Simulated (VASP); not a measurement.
# Cr (Im-3m) in VASP: single point with PBE

Aim: the single point of Cr with PBE.

Program: VASP 6.6.1. These are calculated values, not measurements. Logs are shortened: lines on timing, memory, paths and dates and some standing lists are left out, and cuts for length are marked.

### 1 The cell of the first run

It takes space group Im-3m (No. 229, cubic). Conventional cell: a = 2.715 Å, b = 2.715 Å, c = 2.715 Å, α = 90.00°, β = 90.00°, γ = 90.00°. Within 3.1 Å of Cr (site symmetry m-3m) lie 14 Cr at 2.35 to 2.72 Å.

### 2 Single point, PBE

INCAR reads:

```
SYSTEM = Cr
PREC = Accurate ; ENCUT = 520
EDIFF = 1E-6 ; ISMEAR = 0
SIGMA = 0.1 ; LREAL = .FALSE.
LASPH = .TRUE. ; NELM = 100
ALGO = Fast ; ISIF = 2
LWAVE = .FALSE. ; LCHARG = .FALSE.
GGA = PE ; NBANDS = 19
```

KPOINTS reads:

```
regular mesh
0
G
  38 38 38
  0 0 0
```

POSCAR reads:

```
Cr
1.0
    2.7150138463      0.0000000000      0.0000000000
    0.0000000000      2.7150138463      0.0000000000
    0.0000000000      0.0000000000      2.7150138463
Cr
2
Direct
    0.0000000000      0.0000000000      0.0000000000
    0.5000000000      0.5000000000      0.5000000000
```

Potentials or basis: VASP PAW PBE potentials, release 64 (Cr_pv).

On the command line:

```console
$ cat potpaw_PBE.64/Cr_pv/POTCAR > POTCAR
$ mpirun -np 1 vasp_std > vasp.out
```

OUTCAR:

```text
SYSTEM = Cr
   PREC = Accurate
   ENCUT = 520
   EDIFF = 1E-6
   ISMEAR = 0
   LREAL = .FALSE.
   LASPH = .TRUE.
   NELM = 100
   ISIF = 2
   GGA = PE

 ion  position               nearest neighbor table
   1  0.000  0.000  0.000-   2 2.35   2 2.35   2 2.35   2 2.35   2 2.35   2 2.35   2 2.35   2 2.35

   2  0.500  0.500  0.500-   1 2.35   1 2.35   1 2.35   1 2.35   1 2.35   1 2.35   1 2.35   1 2.35

  LATTYP: Found a simple cubic cell.
 ALAT       =     2.7150138463

  Lattice vectors:

 A1 = (   2.7150138463,   0.0000000000,   0.0000000000)
 A2 = (   0.0000000000,   2.7150138463,   0.0000000000)
 A3 = (   0.0000000000,   0.0000000000,   2.7150138463)

Analysis of symmetry for initial positions (statically):
=====================================================================
 Subroutine PRICEL returns following result:

  LATTYP: Found a body centered cubic cell.
 ALAT       =     2.7150138463

  Lattice vectors:

 A1 = (   1.3575069232,   1.3575069232,  -1.3575069231)
 A2 = (  -1.3575069232,   1.3575069231,   1.3575069231)
 A3 = (   1.3575069232,  -1.3575069231,   1.3575069232)

   2 primitive cells build up your supercell.

 Routine SETGRP: Setting up the symmetry group for a
 simple cubic supercell.

 Subroutine GETGRP returns: Found 48 space group operations
 (whereof 48 operations were pure point group operations)
 out of a pool of 48 trial point group operations.

The static configuration has the point symmetry O_h .

Analysis of symmetry for dynamics (positions and initial velocities):
=====================================================================
 Subroutine PRICEL returns following result:

  LATTYP: Found a body centered cubic cell.
 ALAT       =     2.7150138463

  Lattice vectors:

 A1 = (   1.3575069232,   1.3575069232,  -1.3575069231)
 A2 = (  -1.3575069232,   1.3575069231,   1.3575069231)
 A3 = (   1.3575069232,  -1.3575069231,   1.3575069232)

   2 primitive cells build up your supercell.

 Routine SETGRP: Setting up the symmetry group for a
 simple cubic supercell.

 Subroutine GETGRP returns: Found 48 space group operations
 (whereof 48 operations were pure point group operations)
 out of a pool of 48 trial point group operations.

The dynamic configuration has the point symmetry O_h .

 Subroutine INISYM returns: Found 48 space group operations
 (whereof 48 operations are pure point group operations),
 and found     2 'primitive' translations

----------------------------------------------------------------------------------------

                                     Primitive cell

  volume of cell :      10.0066

  direct lattice vectors                    reciprocal lattice vectors
     1.357506923  1.357506923 -1.357506923     0.368322247  0.368322247  0.000000000
    -1.357506923  1.357506923  1.357506923    -0.000000000  0.368322247  0.368322247
     1.357506923 -1.357506923  1.357506923     0.368322247  0.000000000  0.368322247

  length of vectors
     2.351270963  2.351270963  2.351270963     0.520886317  0.520886317  0.520886317

  position of ions in fractional coordinates (direct lattice)
     0.000000000  0.000000000  0.000000000

  ion indices of the primitive-cell ions
   primitive index   ion index
                 1           1

----------------------------------------------------------------------------------------

 KPOINTS: regular mesh

Automatic generation of k-mesh.
 Grid dimensions read from file:
 generate k-points for:   38   38   38

 Generating k-lattice:

  Cartesian coordinates                     Fractional coordinates (reciprocal lattice)
     0.009692691  0.000000000  0.000000000     0.026315789  0.000000000  0.000000000
     0.000000000  0.009692691  0.000000000     0.000000000  0.026315789  0.000000000
     0.000000000  0.000000000  0.009692691     0.000000000  0.000000000  0.026315789

  Length of vectors
     0.009692691  0.009692691  0.009692691

  Shift w.r.t. Gamma in fractional coordinates (k-lattice)
     0.000000000  0.000000000  0.000000000

 Subroutine IBZKPT returns following result:
 ===========================================

 Found   1540 irreducible k-points:

 Following reciprocal coordinates:
            Coordinates               Weight
  0.000000  0.000000  0.000000      1.000000
  0.026316  0.000000  0.000000      6.000000
  0.052632  0.000000  0.000000      6.000000
  0.078947  0.000000  0.000000      6.000000
  0.105263  0.000000  0.000000      6.000000
  0.131579  0.000000  0.000000      6.000000
[... 16 lines left out ...]
  0.078947  0.026316  0.000000     24.000000
  0.105263  0.026316  0.000000     24.000000
 [... further k-points ...]
   k-points           NKPTS =   1540   k-points in BZ     NKDIM =   1540   number of bands    NBANDS=     19
   number of dos      NEDOS =    301   number of ions     NIONS =      2
   total plane-waves  NPLWV =   8000
   dimension x,y,z NGX =    20 NGY =   20 NGZ =   20
   dimension x,y,z NGXF=    40 NGYF=   40 NGZF=   40
   ions per type =               2
   NGX,Y,Z   is equivalent  to a cutoff of  12.25, 12.25, 12.25 a.u.
   NGXF,Y,Z  is equivalent  to a cutoff of  24.49, 24.49, 24.49 a.u.
 SYSTEM =  Cr
   PREC   = accura    normal or accurate (medium, high low for compatibility)
   ISTART =      0    job   : 0-new  1-cont  2-samecut
   ICHARG =      2    charge: 1-file 2-atom 10-const
   ISPIN  =      1    spin polarized calculation?
   LNONCOLLINEAR =      F non collinear calculations
   LSORBIT =      F    spin-orbit coupling
   LASPH  =      T    aspherical Exc in radial PAW
   ENCUT  =  520.0 eV  38.22 Ry    6.18 a.u.   5.05  5.05  5.05*2*pi/ulx,y,z
   NELM   =    100;   NELMIN=  2; NELMDL= -5     # of ELM steps
   EDIFF  = 0.1E-05   stopping-criterion for ELM
   LREAL  =      F    real-space projection
   EDIFFG = 0.1E-04   stopping-criterion for IOM
   NSW    =      0    number of steps for IOM
   IBRION =     -1    ionic relax: 0-MD 1-quasi-New 2-CG
   NFREE  =      0    steps in history (QN), initial steepest desc. (CG)
   ISIF   =      2    stress and relaxation
   ISYM   =      2    0-nonsym 1-usesym 2-fastsym
   POTIM  = 0.5000    time-step for ionic-motion
   TEBEG  =    0.0;   TEEND  =   0.0 temperature during run
   PSTRESS=    0.0 pullay stress
   NELECT =      24.0000    total number of electrons
   NUPDOWN=      -1.0000    fix difference up-down
   EMIN   =  10.00;   EMAX   =-10.00  energy-range for DOS
   EFERMI =   0.00;   METHOD = LEGACY
   ISMEAR =     0;   SIGMA  =   0.10  broadening in eV -4-tet -1-fermi 0-gaus
   EFERMI_NEDOS =   21; number of points for ismear=-14 and -15
   IALGO  =     68    algorithm
   IMIX   =      4    mixing-type and parameters
     AMIX     =   0.40;   BMIX     =  1.00
     AMIX_MAG =   1.60;   BMIX_MAG =  1.00
  volume/ion in A,a.u.               =      10.01        67.53
  Fermi-wavevector in a.u.,A,eV,Ry     =   1.739295  3.286791 41.159615  3.025146
  Thomas-Fermi vector in A             =   2.812163
   LORBIT       =      0    0 simple, 1 ext, 2 COOP (PROOUT), +10 PAW based schemes
   GGA     = PE    functional components
   LHFCALC =     F    Hartree Fock is set to
   AEXX    =    0.0000 exact exchange contribution
   IVDW    =     0    specifies the selected vdW correction
   LEPSILON=     F    determine dielectric tensor
   LRPA    =     F    only Hartree local field effects (RPA)
 non-spin polarized calculation
 RMM-DIIS sequential band-by-band and
 Gauss-broadening in eV      SIGMA  =   0.10
  energy-cutoff  :      520.00
  volume of cell :       20.01
 maximum number of plane-waves:       554
   NGX = 11   NGY = 11   NGZ = 11

 number of electron      23.9999959 magnetization

 Free energy of the ion-electron system (eV)
  ---------------------------------------------------
  ext. energy  EPLUGINS =         0.00000000
  ---------------------------------------------------
  free energy    TOTEN  =       -18.61758824 eV

  energy without entropy =      -18.61129258  energy(sigma->0) =      -18.61444041

 E-fermi :  13.1925     XC(G=0): -14.5282

 val. band max:       13.1921124398   @ k =   0.3684   0.1316   0.0000
 cond. band min:      13.1937002729   @ k =   0.2105   0.1316   0.1053
 fundamental gap:      0.0015878331
 Fermi energy:        13.1924987673

 k-point     1 :       0.0000    0.0000    0.0000
  band No.  band energies     occupation
      1     -30.3026      2.00000
      2     -30.3026      2.00000
      3     -30.3026      2.00000
      4     -29.3432      2.00000
      5     -29.3432      2.00000
      6     -29.3432      2.00000
[... 11 lines left out ...]
     18      20.3709      0.00000
     19      24.9637      0.00000

 k-point     2 :       0.0263    0.0000    0.0000
  band No.  band energies     occupation
      1     -30.3029      2.00000
      2     -30.3009      2.00000
      3     -30.3009      2.00000
      4     -29.3469      2.00000
      5     -29.3447      2.00000
      6     -29.3447      2.00000
[... 11 lines left out ...]
     18      20.3712      0.00000
     19      25.0275      0.00000

 k-point     3 :       0.0526    0.0000    0.0000
  band No.  band energies     occupation
      1     -30.3038      2.00000
      2     -30.2957      2.00000
      3     -30.2957      2.00000
      4     -29.3580      2.00000
      5     -29.3493      2.00000
      6     -29.3493      2.00000
[... 11 lines left out ...]
     18      20.3694      0.00000
     19      20.3732      0.00000

 k-point     4 :       0.0789    0.0000    0.0000
  band No.  band energies     occupation
      1     -30.3051      2.00000
      2     -30.2871      2.00000
      3     -30.2871      2.00000
      4     -29.3762      2.00000
      5     -29.3569      2.00000
      6     -29.3569      2.00000
[... 11 lines left out ...]
     18      20.3706      0.00000
     19      24.5010      0.00000

 k-point     5 :       0.1053    0.0000    0.0000
  band No.  band energies     occupation
      1     -30.3066      2.00000
      2     -30.2752      2.00000
      3     -30.2752      2.00000
      4     -29.4013      2.00000
      5     -29.3675      2.00000
      6     -29.3675      2.00000
[... 11 lines left out ...]
     18      20.3708      0.00000
     19      24.0364      0.00000

 k-point     6 :       0.1316    0.0000    0.0000
  band No.  band energies     occupation
      1     -30.3082      2.00000
      2     -30.2600      2.00000
      3     -30.2600      2.00000
      4     -29.4326      2.00000
      5     -29.3811      2.00000
      6     -29.3811      2.00000
[... 11 lines left out ...]
     18      20.3696      0.00000
     19      23.5254      0.00000

 k-point     7 :       0.1579    0.0000    0.0000
  band No.  band energies     occupation
      1     -30.3094      2.00000
      2     -30.2417      2.00000
      3     -30.2417      2.00000
      4     -29.4696      2.00000
      5     -29.3975      2.00000
      6     -29.3975      2.00000
[... 11 lines left out ...]
     18      20.3702      0.00000
     19      22.9519      0.00000

 k-point     8 :       0.1842    0.0000    0.0000
  band No.  band energies     occupation
      1     -30.3098      2.00000
      2     -30.2204      2.00000
      3     -30.2204      2.00000
      4     -29.5116      2.00000
      5     -29.4167      2.00000
      6     -29.4167      2.00000
[... 256 lines left out ...]
 k-point    20 :       0.5000    0.0000    0.0000
  band No.  band energies     occupation
      1     -30.1127      2.00000
      2     -30.1127      2.00000
      3     -29.8085      2.00000
      4     -29.8085      2.00000
      5     -29.8085      2.00000
      6     -29.8085      2.00000
[... 11 lines left out ...]
     18      16.3560      0.00000
     19      20.3718      0.00000

 k-point    21 :       0.0263    0.0263    0.0000
  band No.  band energies     occupation
      1     -30.3059      2.00000
      2     -30.2992      2.00000
      3     -30.2965      2.00000
      4     -29.3535      2.00000
      5     -29.3462      2.00000
      6     -29.3432      2.00000
[... 11 lines left out ...]
     18      20.3698      0.00000
     19      24.9074      0.00000

 k-point    22 :       0.0526    0.0263    0.0000
  band No.  band energies     occupation
      1     -30.3089      2.00000
      2     -30.2940      2.00000
      3     -30.2892      2.00000
      4     -29.3670      2.00000
      5     -29.3508      2.00000
      6     -29.3455      2.00000
[... 11 lines left out ...]
     18      20.3708      0.00000
     19      24.8251      0.00000

 k-point    23 :       0.0789    0.0263    0.0000
  band No.  band energies     occupation
      1     -30.3116      2.00000
      2     -30.2854      2.00000
      3     -30.2793      2.00000
      4     -29.3867      2.00000
      5     -29.3584      2.00000
      6     -29.3516      2.00000
[... 11 lines left out ...]
     18      20.3707      0.00000
     19      24.4445      0.00000

 k-point    24 :       0.1053    0.0263    0.0000
  band No.  band energies     occupation
      1     -30.3139      2.00000
      2     -30.2735      2.00000
      3     -30.2666      2.00000
      4     -29.4125      2.00000
      5     -29.3690      2.00000
      6     -29.3613      2.00000
[... 11 lines left out ...]
     18      20.3707      0.00000
     19      24.0853      0.00000

 [... further k-points ...]

------------------------ aborting loop because EDIFF is reached ----------------------------------------

  FORCE on cell =-STRESS in cart. coord.  units (eV):
  Direction    XX          YY          ZZ          XY          YZ          ZX
  --------------------------------------------------------------------------------------
  -------------------------------------------------------------------------------------
  Total        6.2045682      6.2045682      6.2045682     -0.0000000     -0.0000000      0.0000000
  in kB      496.7135413    496.7135413    496.7135413     -0.0000000     -0.0000000      0.0000000
  external PRESSURE =     496.7135413 kB  Pullay stress =       0.0000000 kB

 VOLUME and BASIS-vectors are now :
 -----------------------------------------------------------------------------
  energy-cutoff  :      520.00
  volume of cell :       20.01
      direct lattice vectors                 reciprocal lattice vectors
     2.715013846  0.000000000  0.000000000     0.368322247  0.000000000  0.000000000
     0.000000000  2.715013846  0.000000000     0.000000000  0.368322247  0.000000000
     0.000000000  0.000000000  2.715013846     0.000000000  0.000000000  0.368322247

 POSITION                                       TOTAL-FORCE (eV/Angst)
 -----------------------------------------------------------------------------------
      0.00000      0.00000      0.00000        -0.000000     -0.000000     -0.000000
      1.35751      1.35751      1.35751         0.000000      0.000000      0.000000
 -----------------------------------------------------------------------------------
    total drift:                               -0.000000      0.000000      0.000000

  FREE ENERGIE OF THE ION-ELECTRON SYSTEM (eV)
  ---------------------------------------------------
  free  energy   TOTEN  =       -18.6175882410 eV

  energy  without entropy=      -18.6112925804  energy(sigma->0) =      -18.61444041
```

It took 9.1 min on 1 thread of Oxide Virtual Turin-like, shared host; peak memory 0.49 GiB.

Results:

| Property | Result |
| --- | --- |
| Free energy | -18.6176 eV |
| Pressure | 49.7 GPa |
| Band gap on the k mesh | zero (bands 12 and 13 overlap by 1.91 eV) |

Levels at points of the mesh, in eV from the Fermi level:
| k point | band 8 | band 9 | band 10 | band 11 | band 12 | band 13 | band 14 | band 15 | band 16 | band 17 |
| --- | --- | --- | --- | --- | --- | --- | --- | --- | --- | --- |
| (0.00, 0.00, 0.00) | -5.33 | -5.33 | -1.15 | -1.15 | -1.15 | 1.32 | 1.32 | 2.95 | 2.95 | 2.95 |
| (0.50, 0.00, 0.00) | -4.24 | -2.35 | -2.35 | -0.53 | -0.53 | -0.53 | -0.53 | 0.77 | 0.77 | 3.16 |
| (0.50, 0.50, 0.00) | -5.24 | -3.04 | -3.04 | 1.36 | 1.36 | 1.54 | 1.54 | 1.76 | 1.76 | 3.44 |
| (0.50, 0.50, 0.50) | -2.73 | -2.73 | -2.73 | -2.73 | -2.73 | 1.84 | 1.84 | 1.84 | 1.84 | 7.17 |

Caveat: the cell stands under pressure; the run has no spin polarisation.
